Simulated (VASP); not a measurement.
# Si32PC30 (a cell with a defect) in VASP: further runs

The runs below take Si32PC30 (a cell with a defect) through relaxation of the atoms, with PBE.

Program: VASP 6.6.1. These are calculated values, not measurements. Logs are shortened: lines on timing, memory, paths and dates and some standing lists are left out, and cuts for length are marked.

## Step 1: The cell of the first run

The cell holds a defect, 63 atoms: a = 8.708 Å, b = 8.708 Å, c = 8.708 Å, α = 90.00°, β = 90.00°, γ = 90.00°.

## Step 2: Relaxation of the atoms, PBE, collinear spin

The input, INCAR:

```
PREC = Accurate ; ENCUT = 520
EDIFF = 1E-7 ; ISMEAR = 0
SIGMA = 0.05 ; LREAL = Auto
LASPH = T ; NELM = 150
ALGO = Normal ; ISIF = 2
LWAVE = F ; LCHARG = F
ISPIN = 2 ; MAGMOM = 0 0 0 0 0 0 0 0 0 0 0 0 0 0 0 0 0 0 0 0 0 0 0 0 0 0 0 0 0 0 0 0 0 0 0 0 0 0 0 0 0 0 0 0 0 0 0 0 0 0 0 0 0 0 0 0 0 0 0 0 0 0 1
LORBIT = 11 ; GGA = PE
IBRION = 2 ; NSW = 80
EDIFFG = -0.03 ; LUSENCCL = F
```

The input, KPOINTS:

```
regular mesh
0
Gamma
  1 1 1
```

The input, POSCAR:

```
Si32PC30
1.0
    8.7079860000      0.0000000000      0.0000000000
    0.0000000000      8.7079860000      0.0000000000
    0.0000000000      0.0000000000      8.7079860000
Si C P
32 30 1
Direct
    0.6313022000      0.1204137000      0.1287847000
    0.8776942000      0.3668216000      0.1254222000
    0.8775345000      0.1273346000      0.3765707000
    0.1250405000      0.1305314000      0.1252515000
    0.3756144000      0.3763831000      0.1268137000
    0.6211261000      0.6244876000      0.1287884000
    0.8715458000      0.8783507000      0.1286347000
    0.3806780000      0.1244791000      0.3752539000
    0.6194028000      0.3686650000      0.3715586000
    0.8698829000      0.6264920000      0.3694928000
    0.6224681000      0.1282277000      0.6207901000
    0.8706173000      0.3766420000      0.6240024000
    0.8759794000      0.1209521000      0.8788111000
    0.1256012000      0.6192673000      0.1211368000
    0.3740832000      0.8747405000      0.1225036000
    0.1197908000      0.3700978000      0.3700955000
    0.3729275000      0.6201994000      0.3825162000
    0.6218496000      0.8772438000      0.3728354000
    0.1236514000      0.1203644000      0.6253088000
    0.3749389000      0.3775158000      0.6239218000
    0.6244263000      0.6239706000      0.6257238000
    0.8760103000      0.8773267000      0.6252427000
    0.3744823000      0.1201477000      0.8735452000
    0.6234793000      0.3753228000      0.8747701000
    0.8768246000      0.6255051000      0.8738270000
    0.1254436000      0.8784536000      0.3680413000
    0.1278031000      0.6213814000      0.6232898000
    0.3690412000      0.8737628000      0.6229197000
    0.1311232000      0.3695564000      0.8759044000
    0.3700824000      0.6204565000      0.8762001000
    0.6293452000      0.8737632000      0.8762602000
    0.1289687000      0.8705099000      0.8746573000
    0.5037214000      0.0033614000     -0.0006604000
    0.7497401000      0.2487915000      0.0060112000
    0.7518964000      0.0023082000      0.2449520000
   -0.0022571000     -0.0001698000      0.0003486000
    0.2529683000      0.2469417000     -0.0016662000
    0.5023908000      0.4966804000     -0.0050898000
    0.7549524000      0.7434936000     -0.0079607000
    0.2504755000     -0.0016053000      0.2514423000
    0.7518767000      0.5044466000      0.2534582000
    0.5011655000     -0.0041978000      0.4990075000
    0.7479092000      0.2502498000      0.4984911000
    0.7455089000     -0.0008750000      0.7550432000
   -0.0000869000      0.4958358000     -0.0024838000
    0.2506039000      0.7494788000      0.0033900000
   -0.0055732000      0.2463879000      0.2451042000
    0.4967475000      0.7455649000      0.2496671000
    0.0001032000     -0.0006312000      0.4957552000
    0.2462011000      0.2467624000      0.5077833000
    0.4975163000      0.4955423000      0.5002331000
    0.7501841000      0.7506076000      0.5023022000
    0.2535995000      0.0020139000      0.7519508000
    0.4992255000      0.2516136000      0.7490228000
    0.7502813000      0.4980744000      0.7474441000
   -0.0004400000      0.7559506000      0.2503044000
    0.0030228000      0.5036160000      0.4979644000
    0.2490381000      0.7448419000      0.4963886000
    0.0022645000      0.2505772000      0.7477831000
    0.2493021000      0.4968151000      0.7505732000
    0.5005201000      0.7522297000      0.7512200000
    0.0024660000      0.7442891000      0.7518954000
    0.4967872000      0.2506656000      0.2481141000
```

Potentials or basis: VASP PAW PBE potentials, release 64 (Si, C, P).

Started as:

```
$ cat potpaw_PBE.64/Si/POTCAR potpaw_PBE.64/C/POTCAR potpaw_PBE.64/P/POTCAR > POTCAR
$ mpirun -np 1 vasp_gam > vasp.out
```

OUTCAR:

```text
PREC = Accurate
   ENCUT = 520
   EDIFF = 1E-7
   ISMEAR = 0
   LREAL = Auto
   LASPH = T
   NELM = 150
   ISIF = 2
   ISPIN = 2
   LORBIT = 11
   GGA = PE
   IBRION = 2
   NSW = 80
   EDIFFG = -0.03

 ion  position               nearest neighbor table
   1  0.631  0.120  0.129-  35 1.78  34 1.86  33 1.88  63 1.93   7 2.97  18 3.00   9 3.03   2 3.03
                             3 3.04  13 3.05   8 3.06  31 3.07  15 3.10  24 3.13
   2  0.878  0.367  0.125-  47 1.79  34 1.84  45 1.91  41 1.97   4 2.98  16 3.00   3 3.02  13 3.03
                             1 3.03  14 3.08  29 3.10  10 3.10   9 3.11  24 3.11  25 3.14
   3  0.878  0.127  0.377-  47 1.85  49 1.86  43 1.88  35 1.92  16 2.99   2 3.02   1 3.04  19 3.05
                            12 3.06  26 3.06   7 3.06  22 3.07   4 3.07  11 3.08   9 3.08  18 3.11
   4  0.125  0.131  0.125-  47 1.84  37 1.87  36 1.93  40 1.93   2 2.98  16 2.98  29 3.01  26 3.05
                            13 3.05   5 3.06   3 3.07  23 3.09  15 3.11   7 3.11   8 3.11  32 3.14
   5  0.376  0.376  0.127-  63 1.85  38 1.91  37 1.91   9 3.01  14 3.04   6 3.04  30 3.05  29 3.05
                             4 3.06  16 3.07  17 3.08  24 3.08   8 3.08  23 3.14
   6  0.621  0.624  0.129-  48 1.84  41 1.89  38 1.91  39 1.96  10 3.01   5 3.04  18 3.06  15 3.06
                             9 3.07  31 3.09  17 3.09  24 3.10  30 3.10   7 3.11  25 3.14
   7  0.872  0.878  0.129-  35 1.81  56 1.87  36 1.89  39 1.96   1 2.97  13 3.03  10 3.03  26 3.04
                            18 3.04  31 3.05   3 3.06   6 3.11   4 3.11  25 3.13
   8  0.381  0.124  0.375-  63 1.86  42 1.88  40 1.91  50 1.96   9 2.97  11 3.00  18 3.01   1 3.06
                            28 3.07   5 3.08  26 3.09  20 3.09  15 3.09   4 3.11  16 3.12  19 3.12
   9  0.619  0.369  0.372-  63 1.83  43 1.88  51 1.90  41 1.95   8 2.97   5 3.01  11 3.02   1 3.03
[... 76 lines left out ...]
  62  0.002  0.744  0.752-  25 1.84  32 1.89  27 1.89  22 1.94
  63  0.497  0.251  0.248-   9 1.83   5 1.85   8 1.86   1 1.93

  LATTYP: Found a simple cubic cell.
 ALAT       =     8.7079860000

  Lattice vectors:

 A1 = (   8.7079860000,   0.0000000000,   0.0000000000)
 A2 = (   0.0000000000,   8.7079860000,   0.0000000000)
 A3 = (   0.0000000000,   0.0000000000,   8.7079860000)

Analysis of symmetry for initial positions (statically):
=====================================================================
 Subroutine PRICEL returns:
 Original cell was already a primitive cell.

 Routine SETGRP: Setting up the symmetry group for a
 simple cubic supercell.

 Subroutine GETGRP returns: Found  1 space group operations
 (whereof  1 operations were pure point group operations)
 out of a pool of 48 trial point group operations.

The static configuration has the point symmetry C_1 .

Analysis of symmetry for dynamics (positions and initial velocities):
=====================================================================
 Subroutine PRICEL returns:
 Original cell was already a primitive cell.

 Routine SETGRP: Setting up the symmetry group for a
 simple cubic supercell.

 Subroutine GETGRP returns: Found  1 space group operations
 (whereof  1 operations were pure point group operations)
 out of a pool of 48 trial point group operations.

The dynamic configuration has the point symmetry C_1 .

Analysis of structural, dynamic, and magnetic symmetry:
=====================================================================
 Subroutine PRICEL returns:
 Original cell was already a primitive cell.

 Routine SETGRP: Setting up the symmetry group for a
 simple cubic supercell.

 Subroutine GETGRP returns: Found  1 space group operations
 (whereof  1 operations were pure point group operations)
 out of a pool of 48 trial point group operations.

The overall configuration has the point symmetry C_1 .

 Subroutine INISYM returns: Found  1 space group operations
 (whereof  1 operations are pure point group operations),
 and found     1 'primitive' translations

----------------------------------------------------------------------------------------

                                     Primitive cell

[... 205 lines left out ...]
   IALGO  =     38    algorithm
   IMIX   =      4    mixing-type and parameters
     AMIX     =   0.40;   BMIX     =  1.00
     AMIX_MAG =   1.60;   BMIX_MAG =  1.00
  volume/ion in A,a.u.               =      10.48        70.73
  Fermi-wavevector in a.u.,A,eV,Ry     =   1.189042  2.246964 19.236209  1.413821
  Thomas-Fermi vector in A             =   2.325158
   LORBIT       =     11    0 simple, 1 ext, 2 COOP (PROOUT), +10 PAW based schemes
   GGA     = PE    functional components
   LHFCALC =     F    Hartree Fock is set to
   AEXX    =    0.0000 exact exchange contribution
   IVDW    =     0    specifies the selected vdW correction
   LEPSILON=     F    determine dielectric tensor
   LRPA    =     F    only Hartree local field effects (RPA)
 conjugate gradient relaxation of ions
 spin polarized calculation
 Gauss-broadening in eV      SIGMA  =   0.05
  energy-cutoff  :      520.00
  volume of cell :      660.32
 maximum number of plane-waves:      8923
 NGX is ok and might be reduce to    70

--------------------------------------- Ionic step        1  -------------------------------------------

 number of electron     253.0000000 magnetization       0.9726776

 Free energy of the ion-electron system (eV)
  ---------------------------------------------------
  ext. energy  EPLUGINS =         0.00000000
  ---------------------------------------------------
  free energy    TOTEN  =      -452.12624080 eV

  energy without entropy =     -452.12164480  energy(sigma->0) =     -452.12394280

------------------------ aborting loop because EDIFF is reached ----------------------------------------

  FORCE on cell =-STRESS in cart. coord.  units (eV):
  Direction    XX          YY          ZZ          XY          YZ          ZX
  --------------------------------------------------------------------------------------
  -------------------------------------------------------------------------------------
  Total       38.2395574     38.9490827     39.4835860     -0.3076665     -1.2540383      3.6781880
  in kB       92.7833978     94.5049704     95.8018743     -0.7465135     -3.0427637      8.9246531
  external PRESSURE =      94.3634141 kB  Pullay stress =       0.0000000 kB
[... 272 lines left out ...]
  FREE ENERGIE OF THE ION-ELECTRON SYSTEM (eV)
  ---------------------------------------------------
  free  energy   TOTEN  =      -459.0575412679 eV

  energy  without entropy=     -459.0573729431  energy(sigma->0) =     -459.05745711

[... ionic steps 4 to 33 ...]

--------------------------------------- Ionic step       34  -------------------------------------------

 number of electron     253.0000002 magnetization       0.9965405

------------------------ aborting loop because EDIFF is reached ----------------------------------------
[... 189 lines left out ...]
--------------------------------------- Ionic step       36  -------------------------------------------

 number of electron     253.0000002 magnetization       0.9967483

 Free energy of the ion-electron system (eV)
  ---------------------------------------------------
  ext. energy  EPLUGINS =         0.00000000
  ---------------------------------------------------
  free energy    TOTEN  =      -460.27543384 eV

  energy without entropy =     -460.27506234  energy(sigma->0) =     -460.27524809

 E-fermi :   9.5137     XC(G=0): -11.3574

 val. band max:        9.4096093758   @ k =   0.0000   0.0000   0.0000
 cond. band min:       9.6176955478   @ k =   0.0000   0.0000   0.0000
 fundamental gap:      0.2080861720
 Fermi energy:         9.5136517201

 spin component 1

 k-point     1 :       0.0000    0.0000    0.0000
  band No.  band energies     occupation
      1      -7.2707      1.00000
      2      -5.8142      1.00000
      3      -5.7907      1.00000
      4      -5.7547      1.00000
      5      -5.6825      1.00000
      6      -5.5689      1.00000
[... 130 lines left out ...]
    137      12.3391      0.00000
    138      12.3403      0.00000
 Fermi energy:         9.5136517201

 spin component 2

 k-point     1 :       0.0000    0.0000    0.0000
  band No.  band energies     occupation
      1      -7.2483      1.00000
      2      -5.7853      1.00000
      3      -5.7626      1.00000
      4      -5.7396      1.00000
      5      -5.6699      1.00000
      6      -5.5471      1.00000
[... 130 lines left out ...]
    137      12.3592      0.00000
    138      12.3948      0.00000
 [bands above 138 left out]

------------------------ aborting loop because EDIFF is reached ----------------------------------------

  FORCE on cell =-STRESS in cart. coord.  units (eV):
  Direction    XX          YY          ZZ          XY          YZ          ZX
  --------------------------------------------------------------------------------------
  -------------------------------------------------------------------------------------
  Total       28.0497858     28.0159646     29.3728471      6.7000168     -1.3480924      1.3457176
  in kB       68.0592195     67.9771568     71.2694587     16.2567342     -3.2709740      3.2652116
  external PRESSURE =      69.1019450 kB  Pullay stress =       0.0000000 kB
[... 78 lines left out ...]
  FREE ENERGIE OF THE ION-ELECTRON SYSTEM (eV)
  ---------------------------------------------------
  free  energy   TOTEN  =      -460.2754338373 eV

  energy  without entropy=     -460.2750623408  energy(sigma->0) =     -460.27524809

 reached required accuracy - stopping structural energy minimisation

 total charge

# of ion       s       p       d       tot
------------------------------------------
    1        0.709   0.996   0.000   1.705
    2        0.695   0.975   0.000   1.671
    3        0.697   0.966   0.000   1.662
    4        0.696   0.975   0.000   1.671
    5        0.730   0.922   0.000   1.652
    6        0.695   0.975   0.000   1.670
[... 55 lines left out ...]
   62        0.840   1.717   0.000   2.557
   63        1.031   1.704   0.000   2.735
--------------------------------------------------
tot         48.698  84.577   0.000 133.275

 magnetization (x)

# of ion       s       p       d       tot
------------------------------------------
    1        0.000   0.006   0.000   0.006
    2       -0.000   0.003   0.000   0.003
    3        0.000   0.003   0.000   0.003
    4        0.000   0.003   0.000   0.003
    5        0.007   0.015   0.000   0.023
    6        0.000   0.003   0.000   0.003
[... 55 lines left out ...]
   62        0.002  -0.002   0.000   0.000
   63        0.003  -0.001   0.000   0.002
--------------------------------------------------
tot          0.081   0.138   0.000   0.219
```

Run time: 60 min. Hardware: 1 × NVIDIA H100 80GB with 1 thread of AMD EPYC 7R13 (Zen 3), shared host; peak memory 1.6 GiB.

Results:

| Property | Result |
| --- | --- |
| Free energy | -460.2754 eV |
| Energy gained by relaxing | 129.4 meV/atom |
| Ionic steps | 36 |
| Pressure after relaxing | 6.9 GPa |
| Largest force after relaxing | 0.030 eV/Å |
| Net moment | 1.00 μB per cell |
| Site moments | Si +0.01, +0.00, +0.02 (each value once); C -0.00, +0.01, +0.00 (each value once); P +0.00 μB |
| Valence electrons inside the program's atomic spheres | Si 1.71, 1.67, 1.66, 1.65, 1.72, 1.68, 1.63 (each value once); C 2.58, 2.54, 2.57, 2.56, 2.55, 2.53, 2.59 (each value once); P 2.73 |

Forces on the atoms (eV/Å):
```
Si   0.009 -0.006  0.010
Si  -0.001  0.006  0.001
Si  -0.012 -0.015  0.001
Si  -0.011 -0.005  0.000
Si  -0.009  0.017  0.022
Si   0.007  0.010  0.001
Si   0.002  0.000 -0.007
Si  -0.005 -0.011 -0.002
Si   0.008  0.004 -0.012
Si  -0.003 -0.001  0.002
Si   0.003 -0.003  0.000
Si   0.003  0.008  0.007
Si   0.002 -0.014 -0.004
Si  -0.009  0.006  0.006
Si  -0.001  0.001 -0.005
Si  -0.018 -0.008 -0.009
Si   0.013  0.016 -0.009
Si   0.011  0.000 -0.001
Si  -0.010 -0.011  0.004
Si  -0.006  0.010 -0.010
Si   0.003  0.014  0.001
Si   0.001  0.003 -0.010
Si  -0.005  0.003  0.011
Si  -0.009  0.013  0.000
Si   0.008 -0.007  0.018
Si   0.003  0.004 -0.004
Si  -0.006  0.003 -0.004
Si  -0.008 -0.005 -0.003
Si   0.004  0.003 -0.003
Si  -0.007 -0.002  0.004
Si   0.011 -0.004 -0.007
Si   0.011 -0.015  0.010
C    0.007  0.002 -0.007
C   -0.003  0.003 -0.009
C    0.004 -0.009 -0.007
C    0.000 -0.008 -0.009
C    0.009  0.005  0.008
C    0.001 -0.007  0.009
C    0.002  0.002 -0.003
C    0.005  0.001 -0.008
C    0.000  0.004 -0.004
C    0.004 -0.003 -0.003
C    0.002  0.003  0.003
C    0.005 -0.003 -0.005
C    0.012 -0.003  0.008
C    0.000 -0.011  0.015
C   -0.011  0.000 -0.007
C    0.002  0.008 -0.014
C   -0.004  0.003 -0.005
C   -0.011 -0.004 -0.001
C    0.012  0.005 -0.007
C   -0.002  0.002  0.001
C   -0.003 -0.004  0.013
C   -0.008  0.003  0.003
C    0.000  0.016  0.008
C   -0.005  0.005  0.008
C   -0.002 -0.008 -0.004
C    0.006  0.001 -0.005
C   -0.003 -0.004  0.007
C   -0.002  0.002 -0.008
C   -0.001  0.001  0.003
C   -0.006  0.001  0.007
P    0.010 -0.015  0.007
```

Stress tensor (GPa, compression positive):
```
 6.81  1.63  0.33
 1.63  6.80 -0.33
 0.33 -0.33  7.13
```

Step by step:
```tsv
step	energy change (eV)	largest force (eV/Å)	pressure (GPa)
1	0.0000	12.7809	9.44
2	-3.2838	5.0630	7.61
3	-6.9313	3.7035	6.69
4	-7.6447	1.6357	6.56
5	-7.7572	0.8591	6.47
6	-7.9339	0.4212	6.50
7	-7.9373	0.4434	6.52
8	-7.9942	0.2477	6.59
9	-7.9951	0.2965	6.60
10	-8.0213	0.1849	6.65
11	-8.0237	0.2011	6.67
12	-8.0415	0.2134	6.69
13	-8.0429	0.2372	6.71
14	-8.0577	0.2131	6.71
15	-8.0589	0.2008	6.71
16	-8.0661	0.0973	6.70
17	-8.0661	0.0952	6.70
18	-8.0721	0.1137	6.70
19	-8.0842	0.4257	6.73
20	-8.0847	0.4277	6.73
21	-8.0859	0.4320	6.73
22	-8.0873	0.4338	6.73
23	-8.0887	0.4309	6.73
24	-8.0930	0.4221	6.73
25	-8.1009	0.4029	6.74
26	-8.1138	0.3599	6.75
27	-8.1278	0.2768	6.78
28	-8.1288	0.2530	6.79
29	-8.1308	0.2412	6.79
30	-8.1354	0.2061	6.81
31	-8.1400	0.1488	6.85
32	-8.1432	0.1220	6.86
33	-8.1467	0.0791	6.88
34	-8.1481	0.0526	6.89
35	-8.1486	0.0429	6.91
36	-8.1492	0.0295	6.91
```

Final structure:
```
Si C P
1.0
     8.70799    0.00000    0.00000
     0.00000    8.70799    0.00000
     0.00000    0.00000    8.70799
Si C P
32 30 1
Cartesian
  5.5654 0.9542 0.9344
  7.6071 3.2619 1.0712
  7.6101 1.0542 3.2867
  1.0891 1.0571 1.0692
  2.9506 3.5685 0.8671
  5.4627 5.4304 1.0692
  7.6524 7.5753 1.0566
  3.1224 0.9354 3.4026
  5.5843 3.3977 3.4037
  7.6482 5.4385 3.2613
  5.4461 1.0737 5.4441
  7.6203 3.2419 5.4567
  7.6251 1.0626 7.6100
  1.1404 5.3801 0.9708
  3.2577 7.6213 1.0717
  0.9664 3.1293 3.3963
  3.3906 5.5540 3.3960
  5.4663 7.6194 3.2874
  1.0570 1.0540 5.4559
  3.2612 3.2583 5.4760
  5.4663 5.4626 5.4568
  7.6180 7.6095 5.4308
  3.2691 1.0748 7.6245
  5.4455 3.2498 7.6256
  7.6040 5.4411 7.6149
  1.0809 7.5795 3.2620
  1.0959 5.4241 5.4637
  3.2773 7.6075 5.4573
  1.0574 3.2491 7.5879
  3.2712 5.4624 7.5876
  5.4573 7.6032 7.6104
  1.0785 7.6246 7.6156
  4.3505 8.6685 8.6785
  6.5603 2.1682 8.6791
  6.5606 8.6686 2.1690
  8.7069 8.6937 8.7040
  2.1197 2.1554 8.6725
  4.3639 4.3996 8.6726
  6.5346 6.5204 8.7035
  2.1458 8.6616 2.1748
  6.5662 4.3725 2.1745
  4.3606 8.6768 4.3766
  6.5514 2.1583 4.3755
  6.5340 8.6941 6.5189
  8.6816 4.3222 8.6822
  2.1986 6.5469 8.6821
  8.7073 2.1627 2.1567
  4.3579 6.5215 2.1571
  0.0042 8.6798 4.3434
  2.1602 2.1715 4.4106
  4.3476 4.3604 4.4115
  6.5480 6.5153 4.3432
  2.1778 8.6989 6.5136
  4.3573 2.1627 6.5389
  6.5294 4.3411 6.5141
  0.0675 6.4527 2.1516
  0.0129 4.3536 4.3735
  2.1661 6.5069 4.3729
  8.6933 2.1501 6.5180
  2.1758 4.3442 6.5395
  4.3699 6.5350 6.5183
  8.7062 6.5221 6.5292
  4.2460 2.2742 2.1270
```

Levels at points of the mesh, in eV from the Fermi level:
Spin up:
```
           k point  band 124  band 125  band 126  band 127  band 128  band 129  band 130  band 131
(0.00, 0.00, 0.00)     -1.46     -1.41     -0.35     -0.10      0.18      0.59      0.96      1.63
```
Spin down:
| k point | band 123 | band 124 | band 125 | band 126 | band 127 | band 128 | band 129 | band 130 |
| --- | --- | --- | --- | --- | --- | --- | --- | --- |
| (0.00, 0.00, 0.00) | -1.50 | -1.45 | -1.40 | -0.31 | 0.10 | 0.19 | 0.68 | 1.02 |

Caveat: the k points lie up to 0.72 Å⁻¹ apart.

(Continued in part 2 of 2.)
